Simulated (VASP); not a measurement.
# SnO2 (P4_2/mnm) in VASP: settings compared

Aim: see how the results for SnO2 move with the level of theory and the settings. Levels: PBE, r2SCAN, LDA. Tasks: single point.

Everything below comes from runs of VASP 6.6.1. Logs are shortened: lines on timing, memory, paths and dates and some standing lists are left out, and cuts for length are marked.

## 1. The cell of the first run

Symmetry: P4_2/mnm, No. 136, tetragonal system. Conventional cell: a = 4.761 Å, b = 4.761 Å, c = 3.200 Å, α = 90.00°, β = 90.00°, γ = 90.00°. Within 2.7 Å of Sn (site symmetry mmm) lie 6 O at 2.06 to 2.07 Å. Within 2.7 Å of O (site symmetry m2m) lie 3 Sn at 2.06 to 2.07 Å and 1 O at 2.61 Å.

## 2. Single point, PBE

INCAR reads:

```
ALGO = Normal ; EDIFF = 1E-6
ENCUT = 600 ; GGA = PE
GGA_COMPAT = F ; ISIF = 2
ISMEAR = 0 ; LASPH = T
LCHARG = F ; LREAL = F
LWAVE = F ; NBANDS = 35
NELM = 120 ; PREC = Accurate
SIGMA = 0.01
```

KPOINTS reads:

```
k-points
0
Gamma
  2 2 4
```

POSCAR reads:

```
SnO2
1.0
    4.7605737245      0.0000000000      0.0000000000
    0.0000000000      4.7605737245      0.0000000000
    0.0000000000      0.0000000000      3.2000802711
Sn O
2 4
Direct
    0.0000000000      0.0000000000      0.0000000000
    0.5000000000      0.5000000000      0.5000000000
    0.3058781125      0.3058781125      0.0000000000
    0.1941218875      0.8058781125      0.5000000000
    0.8058781125      0.1941218875      0.5000000000
    0.6941218875      0.6941218875      0.0000000000
```

Potentials or basis: VASP PAW PBE potentials, release 64 (Sn_d, O).

Launch:

```
$ cat potpaw_PBE.64/Sn_d/POTCAR potpaw_PBE.64/O/POTCAR > POTCAR
$ mpirun -np 1 vasp_std > vasp.out
```

OUTCAR:

```text
EDIFF = 1E-6
   ENCUT = 600
   GGA = PE
   ISIF = 2
   ISMEAR = 0
   LASPH = T
   LREAL = F
   NELM = 120
   PREC = Accurate

 ion  position               nearest neighbor table
   1  0.000  0.000  0.000-   3 2.06   6 2.06   5 2.07   4 2.07   4 2.07   5 2.07   2 3.73   2 3.73
                             2 3.73   2 3.73   2 3.73   2 3.73   2 3.73   2 3.73
   2  0.500  0.500  0.500-   4 2.06   5 2.06   3 2.07   6 2.07   3 2.07   6 2.07   1 3.73   1 3.73
                             1 3.73   1 3.73   1 3.73   1 3.73   1 3.73   1 3.73
   3  0.306  0.306  0.000-   1 2.06   2 2.07   2 2.07
   4  0.194  0.806  0.500-   2 2.06   1 2.07   1 2.07
   5  0.806  0.194  0.500-   2 2.06   1 2.07   1 2.07
   6  0.694  0.694  0.000-   1 2.06   2 2.07   2 2.07

  LATTYP: Found a simple tetragonal cell.
 ALAT       =     4.7605737245
 C/A-ratio  =     0.6722047502

  Lattice vectors:

 A1 = (   4.7605737245,   0.0000000000,   0.0000000000)
 A2 = (   0.0000000000,   4.7605737245,   0.0000000000)
 A3 = (   0.0000000000,   0.0000000000,   3.2000802711)

Analysis of symmetry for initial positions (statically):
=====================================================================
 Subroutine PRICEL returns:
 Original cell was already a primitive cell.

 Routine SETGRP: Setting up the symmetry group for a
 simple tetragonal supercell.

 Subroutine GETGRP returns: Found 16 space group operations
 (whereof  8 operations were pure point group operations)
 out of a pool of 16 trial point group operations.

The static configuration has the point symmetry D_2h.
 The point group associated with its full space group is D_4h.

Analysis of symmetry for dynamics (positions and initial velocities):
=====================================================================
 Subroutine PRICEL returns:
 Original cell was already a primitive cell.

 Routine SETGRP: Setting up the symmetry group for a
 simple tetragonal supercell.

 Subroutine GETGRP returns: Found 16 space group operations
 (whereof  8 operations were pure point group operations)
 out of a pool of 16 trial point group operations.

The dynamic configuration has the point symmetry D_2h.
 The point group associated with its full space group is D_4h.

 Subroutine INISYM returns: Found 16 space group operations
 (whereof  8 operations are pure point group operations),
 and found     1 'primitive' translations

----------------------------------------------------------------------------------------

                                     Primitive cell

  volume of cell :      72.5236

  direct lattice vectors                    reciprocal lattice vectors
     4.760573725  0.000000000  0.000000000     0.210058715  0.000000000  0.000000000
     0.000000000  4.760573725  0.000000000     0.000000000  0.210058715  0.000000000
     0.000000000  0.000000000  3.200080271     0.000000000  0.000000000  0.312492161

  length of vectors
     4.760573725  4.760573725  3.200080271     0.210058715  0.210058715  0.312492161

  position of ions in fractional coordinates (direct lattice)
     0.000000000  0.000000000  0.000000000
     0.500000000  0.500000000  0.500000000
     0.305878112  0.305878112  0.000000000
     0.194121888  0.805878112  0.500000000
     0.805878112  0.194121888  0.500000000
     0.694121888  0.694121888  0.000000000

  ion indices of the primitive-cell ions
   primitive index   ion index
                 1           1
                 2           2
                 3           3
                 4           4
                 5           5
                 6           6

----------------------------------------------------------------------------------------

 KPOINTS: k-points

Automatic generation of k-mesh.
 Grid dimensions read from file:
 generate k-points for:    2    2    4

 Generating k-lattice:

  Cartesian coordinates                     Fractional coordinates (reciprocal lattice)
     0.105029358  0.000000000  0.000000000     0.500000000  0.000000000  0.000000000
     0.000000000  0.105029358  0.000000000     0.000000000  0.500000000  0.000000000
     0.000000000  0.000000000  0.078123040     0.000000000  0.000000000  0.250000000

  Length of vectors
     0.105029358  0.105029358  0.078123040

  Shift w.r.t. Gamma in fractional coordinates (k-lattice)
     0.000000000  0.000000000  0.000000000

 Subroutine IBZKPT returns following result:
 ===========================================

 Found      9 irreducible k-points:

 Following reciprocal coordinates:
            Coordinates               Weight
  0.000000  0.000000  0.000000      1.000000
  0.500000  0.000000  0.000000      2.000000
  0.500000  0.500000  0.000000      1.000000
  0.000000  0.000000  0.250000      2.000000
  0.500000  0.000000  0.250000      4.000000
  0.500000  0.500000  0.250000      2.000000
  0.000000  0.000000  0.500000      1.000000
  0.500000  0.000000  0.500000      2.000000
  0.500000  0.500000  0.500000      1.000000
   k-points           NKPTS =      9   k-points in BZ     NKDIM =      9   number of bands    NBANDS=     35
   number of dos      NEDOS =    301   number of ions     NIONS =      6
   total plane-waves  NPLWV =  44800
   dimension x,y,z NGX =    40 NGY =   40 NGZ =   28
   dimension x,y,z NGXF=    80 NGYF=   80 NGZF=   56
   ions per type =               2   4
   NGX,Y,Z   is equivalent  to a cutoff of  13.97, 13.97, 14.55 a.u.
   NGXF,Y,Z  is equivalent  to a cutoff of  27.94, 27.94, 29.09 a.u.
 SYSTEM =  unknown system
   PREC   = accura    normal or accurate (medium, high low for compatibility)
   ISTART =      0    job   : 0-new  1-cont  2-samecut
   ICHARG =      2    charge: 1-file 2-atom 10-const
   ISPIN  =      1    spin polarized calculation?
   LNONCOLLINEAR =      F non collinear calculations
   LSORBIT =      F    spin-orbit coupling
   LASPH  =      T    aspherical Exc in radial PAW
   ENCUT  =  600.0 eV  44.10 Ry    6.64 a.u.   9.51  9.51  6.39*2*pi/ulx,y,z
   NELM   =    120;   NELMIN=  2; NELMDL= -5     # of ELM steps
   EDIFF  = 0.1E-05   stopping-criterion for ELM
   LREAL  =      F    real-space projection
   EDIFFG = 0.1E-04   stopping-criterion for IOM
   NSW    =      0    number of steps for IOM
   IBRION =     -1    ionic relax: 0-MD 1-quasi-New 2-CG
   NFREE  =      0    steps in history (QN), initial steepest desc. (CG)
   ISIF   =      2    stress and relaxation
   ISYM   =      2    0-nonsym 1-usesym 2-fastsym
   POTIM  = 0.5000    time-step for ionic-motion
   TEBEG  =    0.0;   TEEND  =   0.0 temperature during run
   PSTRESS=    0.0 pullay stress
   NELECT =      52.0000    total number of electrons
   NUPDOWN=      -1.0000    fix difference up-down
   EMIN   =  10.00;   EMAX   =-10.00  energy-range for DOS
   EFERMI =   0.00;   METHOD = LEGACY
   ISMEAR =     0;   SIGMA  =   0.01  broadening in eV -4-tet -1-fermi 0-gaus
   EFERMI_NEDOS =   21; number of points for ismear=-14 and -15
   IALGO  =     38    algorithm
   IMIX   =      4    mixing-type and parameters
     AMIX     =   0.40;   BMIX     =  1.00
     AMIX_MAG =   1.60;   BMIX_MAG =  1.00
  volume/ion in A,a.u.               =      12.09        81.57
  Fermi-wavevector in a.u.,A,eV,Ry     =   1.465265  2.768949 29.211722  2.147001
  Thomas-Fermi vector in A             =   2.581142
   LORBIT       =      0    0 simple, 1 ext, 2 COOP (PROOUT), +10 PAW based schemes
   GGA     = PE    functional components
   LHFCALC =     F    Hartree Fock is set to
   AEXX    =    0.0000 exact exchange contribution
   IVDW    =     0    specifies the selected vdW correction
   LEPSILON=     F    determine dielectric tensor
   LRPA    =     F    only Hartree local field effects (RPA)
 non-spin polarized calculation
 Gauss-broadening in eV      SIGMA  =   0.01
  energy-cutoff  :      600.00
  volume of cell :       72.52
 maximum number of plane-waves:      2448
 NGX is ok and might be reduce to    40
   NGX = 19   NGY = 19   NGZ = 13

 number of electron      52.0000006 magnetization

 Free energy of the ion-electron system (eV)
  ---------------------------------------------------
  ext. energy  EPLUGINS =         0.00000000
  ---------------------------------------------------
  free energy    TOTEN  =       -37.19746021 eV

  energy without entropy =      -37.19746021  energy(sigma->0) =      -37.19746021

 E-fermi :   6.0465     XC(G=0): -11.1846

 val. band max:        5.9970451159   @ k =   0.0000   0.0000   0.0000
 cond. band min:       7.0761608038   @ k =   0.0000   0.0000   0.0000
 fundamental gap:      1.0791156879
 Fermi energy:         6.0464979917

 k-point     1 :       0.0000    0.0000    0.0000
  band No.  band energies     occupation
      1     -15.1101      2.00000
      2     -14.3478      2.00000
      3     -14.1131      2.00000
      4     -14.0850      2.00000
      5     -14.0850      2.00000
      6     -14.0192      2.00000
[... 27 lines left out ...]
     34      17.9819      0.00000
     35      18.5239      0.00000

 k-point     2 :       0.5000    0.0000    0.0000
  band No.  band energies     occupation
      1     -14.7622      2.00000
      2     -14.7622      2.00000
      3     -14.1084      2.00000
      4     -14.1084      2.00000
      5     -14.0775      2.00000
      6     -14.0775      2.00000
[... 27 lines left out ...]
     34      18.4056      0.00000
     35      18.4396      0.00000

 k-point     3 :       0.5000    0.5000    0.0000
  band No.  band energies     occupation
      1     -14.8511      2.00000
      2     -14.8511      2.00000
      3     -14.0887      2.00000
      4     -14.0887      2.00000
      5     -14.0874      2.00000
      6     -14.0874      2.00000
[... 27 lines left out ...]
     34      18.4199      0.00000
     35      18.5399      0.00000

 k-point     4 :       0.0000    0.0000    0.2500
  band No.  band energies     occupation
      1     -14.8518      2.00000
      2     -14.5208      2.00000
      3     -14.5208      2.00000
      4     -14.1462      2.00000
      5     -14.0134      2.00000
      6     -14.0119      2.00000
[... 27 lines left out ...]
     34      17.7190      0.00000
     35      18.1623      0.00000

 k-point     5 :       0.5000    0.0000    0.2500
  band No.  band energies     occupation
      1     -14.7915      2.00000
      2     -14.7915      2.00000
      3     -14.2505      2.00000
      4     -14.2505      2.00000
      5     -14.0019      2.00000
      6     -14.0019      2.00000
[... 27 lines left out ...]
     34      18.3315      0.00000
     35      18.5311      0.00000

 k-point     6 :       0.5000    0.5000    0.2500
  band No.  band energies     occupation
      1     -14.6167      2.00000
      2     -14.6167      2.00000
      3     -14.5310      2.00000
      4     -14.5310      2.00000
      5     -13.9966      2.00000
      6     -13.9966      2.00000
[... 27 lines left out ...]
     34      16.8356      0.00000
     35      18.7560      0.00000

 k-point     7 :       0.0000    0.0000    0.5000
  band No.  band energies     occupation
      1     -14.8528      2.00000
      2     -14.8528      2.00000
      3     -14.3943      2.00000
      4     -14.3943      2.00000
      5     -13.9521      2.00000
      6     -13.9521      2.00000
[... 27 lines left out ...]
     34      16.8885      0.00000
     35      18.7378      0.00000

 k-point     8 :       0.5000    0.0000    0.5000
  band No.  band energies     occupation
      1     -15.0377      2.00000
      2     -15.0377      2.00000
      3     -14.1086      2.00000
      4     -14.1086      2.00000
      5     -13.9559      2.00000
      6     -13.9559      2.00000
[... 27 lines left out ...]
     34      18.0677      0.00000
     35      18.1481      0.00000

 k-point     9 :       0.5000    0.5000    0.5000
  band No.  band energies     occupation
      1     -14.8658      2.00000
      2     -14.8658      2.00000
      3     -14.4108      2.00000
      4     -14.4108      2.00000
      5     -13.9546      2.00000
      6     -13.9546      2.00000
[... 27 lines left out ...]
     34      17.0065      0.00000
     35      19.0594      0.00000

------------------------ aborting loop because EDIFF is reached ----------------------------------------

  FORCE on cell =-STRESS in cart. coord.  units (eV):
  Direction    XX          YY          ZZ          XY          YZ          ZX
  --------------------------------------------------------------------------------------
  -------------------------------------------------------------------------------------
  Total        3.3246459      3.3246459      4.0879499      0.0000000      0.0000000      0.0000000
  in kB       73.4474142     73.4474142     90.3101749      0.0000000      0.0000000      0.0000000
  external PRESSURE =      79.0683344 kB  Pullay stress =       0.0000000 kB

 VOLUME and BASIS-vectors are now :
 -----------------------------------------------------------------------------
  energy-cutoff  :      600.00
  volume of cell :       72.52
      direct lattice vectors                 reciprocal lattice vectors
     4.760573725  0.000000000  0.000000000     0.210058715  0.000000000  0.000000000
     0.000000000  4.760573725  0.000000000     0.000000000  0.210058715  0.000000000
     0.000000000  0.000000000  3.200080271     0.000000000  0.000000000  0.312492161

 POSITION                                       TOTAL-FORCE (eV/Angst)
 -----------------------------------------------------------------------------------
      0.00000      0.00000      0.00000         0.000000      0.000000      0.000000
      2.38029      2.38029      1.60004         0.000000      0.000000      0.000000
      1.45616      1.45616      0.00000        -0.015606     -0.015606     -0.000000
      0.92413      3.83644      1.60004         0.015606     -0.015606     -0.000000
      3.83644      0.92413      1.60004        -0.015606      0.015606      0.000000
      3.30442      3.30442      0.00000         0.015606      0.015606      0.000000
 -----------------------------------------------------------------------------------
    total drift:                               -0.000000      0.000000     -0.000000

  FREE ENERGIE OF THE ION-ELECTRON SYSTEM (eV)
  ---------------------------------------------------
  free  energy   TOTEN  =       -37.1974602138 eV

  energy  without entropy=      -37.1974602138  energy(sigma->0) =      -37.19746021
```

It took 27 s on 1 thread of Intel Xeon 8259CL, shared host; peak memory 0.2 GiB.

What came out:

```yaml
Free_energy: -37.1975 eV
Pressure: 7.9 GPa
Largest_force: 0.022 eV/Å
Band_gap_on_the_k_mesh: 1.08 eV
```

Forces on the atoms (eV/Å):
```
Sn   0.000  0.000  0.000
Sn   0.000  0.000  0.000
O   -0.016 -0.016  0.000
O    0.016 -0.016  0.000
O   -0.016  0.016  0.000
O    0.016  0.016  0.000
```

Stress tensor (GPa, compression positive):
```
7.34 0.00 0.00
0.00 7.34 0.00
0.00 0.00 9.03
```

Levels at points of the mesh, in eV from the valence-band top:
```csv
k point,band 24,band 25,band 26,band 27,band 28,band 29
"(0.00, 0.00, 0.00)",-0.77,-0.77,0.00,1.08,6.06,6.25
"(0.50, 0.00, 0.00)",-1.20,-0.63,-0.63,4.28,4.28,7.02
"(0.50, 0.50, 0.00)",-1.32,-0.89,-0.89,4.70,4.70,7.43
"(0.00, 0.00, 0.50)",-1.63,-1.24,-1.24,6.02,6.02,9.65
"(0.50, 0.00, 0.50)",-1.08,-0.72,-0.72,6.30,6.30,7.94
"(0.50, 0.50, 0.50)",-0.95,-0.82,-0.82,4.70,4.70,8.84
```

Caveat: the k points lie up to 0.66 Å⁻¹ apart; the structure was generated, so it needn't be the stable form of SnO2; spin-orbit coupling is left out, which moves the levels of the heavy elements.

(Part 1 of 2 ends here.)
